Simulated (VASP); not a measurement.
Input of a VASP 6.6.1 run:

INCAR

```
ALGO = Normal
EDIFF = 1E-7
ENCUT = 520
GGA = PE
ISIF = 2
ISMEAR = -1
LASPH = T
LCHARG = F
LREAL = Auto
LWAVE = F
NBANDS = 154
NELECT = 266.0
NELM = 60
PREC = Accurate
SIGMA = 0.01
```

The input KPOINTS:

```
Automatic mesh
0
Gamma
  1 1 1
  0.25 0.25 0.25
```

The input POSCAR:

```
LiGa12O18
1.0
    0.0000000000      9.2496621800      0.0000000000
   -1.3977182400      0.0000000000      5.7085775500
    6.2279771500     -1.5416103600      0.0067278600
Ga O Li
12 18 1
Direct
    0.1171128222      0.6793059611      0.6812331244
    0.2233815911      0.3037409392      0.3224344282
    0.3049477051      0.2006720578      0.8213601098
    0.0316538409      0.7890791487      0.1600043312
    0.4445579903      0.6845033423      0.6747445769
    0.5522890888      0.3059839078      0.3148301996
    0.6332511900      0.2003433200      0.8117917569
    0.3643075807      0.7865209374      0.1810730247
    0.7777097728      0.6786467357      0.6821604862
    0.8822649791      0.3458289757      0.3037330455
    0.9765663636      0.2191494967      0.8461982313
    0.6871094542      0.7880185690      0.1579830664
    0.1718259003      0.7353980531      0.0015136973
    0.1714688234      0.2566727480      1.0020591006
    0.2726650458      0.4284632515      0.6486908678
    0.0538799498      0.5704999797      0.3434410846
    0.0466844089      0.1046149426      0.3175582000
    0.2763430873      0.8886438088      0.6657247708
    0.4945551633      0.7347322698     -0.0028449534
    0.5002455100      0.2514649342      0.9918342628
    0.6096510920      0.4306451391      0.6462421857
    0.3915443920      0.5560336860      0.3459618385
    0.3903660020      0.0999725191      0.3296920274
    0.6121866321      0.8857586939      0.6707638744
    0.8335718434      0.7355005608      0.0026770409
    0.8270527198      0.2597293063      0.9891872177
    0.9429292850      0.4274358749      0.6498589865
    0.7256062988      0.5713396839      0.3445534313
    0.7260084814      0.1027931877      0.3209216838
    0.9495258510      0.8951083266      0.6939356280
    0.9098367425      1.0099433661      0.4573480595
```

Potentials or basis: VASP PAW PBE potentials, release 64 (Ga_d, O, Li_sv).

Launch:

```sh
$ cat potpaw_PBE.64/Ga_d/POTCAR potpaw_PBE.64/O/POTCAR potpaw_PBE.64/Li_sv/POTCAR > POTCAR
$ mpirun -np 1 vasp_std > vasp.out
```

Problem. Predict the largest force.

Solution. 0.035 eV/Å.

Forces on the atoms (eV/Å):
```
Ga   0.011 -0.004  0.005
Ga  -0.007 -0.006  0.002
Ga  -0.006  0.002 -0.003
Ga  -0.010  0.009 -0.009
Ga   0.009  0.003 -0.001
Ga  -0.016  0.000 -0.001
Ga  -0.005 -0.003 -0.006
Ga   0.008  0.000  0.005
Ga   0.005  0.001  0.007
Ga   0.000  0.001 -0.011
Ga   0.014 -0.001  0.003
Ga  -0.006 -0.008 -0.007
O   -0.006 -0.001 -0.005
O    0.000  0.000  0.007
O    0.011  0.000  0.000
O   -0.003  0.015 -0.001
O    0.011  0.009  0.015
O   -0.020 -0.002  0.011
O   -0.008 -0.002 -0.006
O    0.012  0.002  0.009
O    0.011 -0.004  0.001
O   -0.013 -0.002 -0.003
O    0.017 -0.001 -0.012
O   -0.021  0.006  0.012
O   -0.003  0.001 -0.001
O   -0.001  0.000  0.002
O   -0.008  0.000 -0.008
O   -0.002 -0.011  0.005
O    0.015 -0.007  0.009
O    0.030 -0.001 -0.018
Li  -0.020  0.005  0.000
```

Caveat: the k points lie up to 1.10 Å⁻¹ apart, too coarse for converged energies, forces and pressures; the cell carries a net charge on a neutralising background, which shifts energy and pressure.

Run time: a run of the PBE single point behind this (31 atoms in its input) needed 4.2 min on one MPI rank of Intel Xeon Platinum 8259CL (Skylake/Cascade Lake). The host was shared with other jobs.
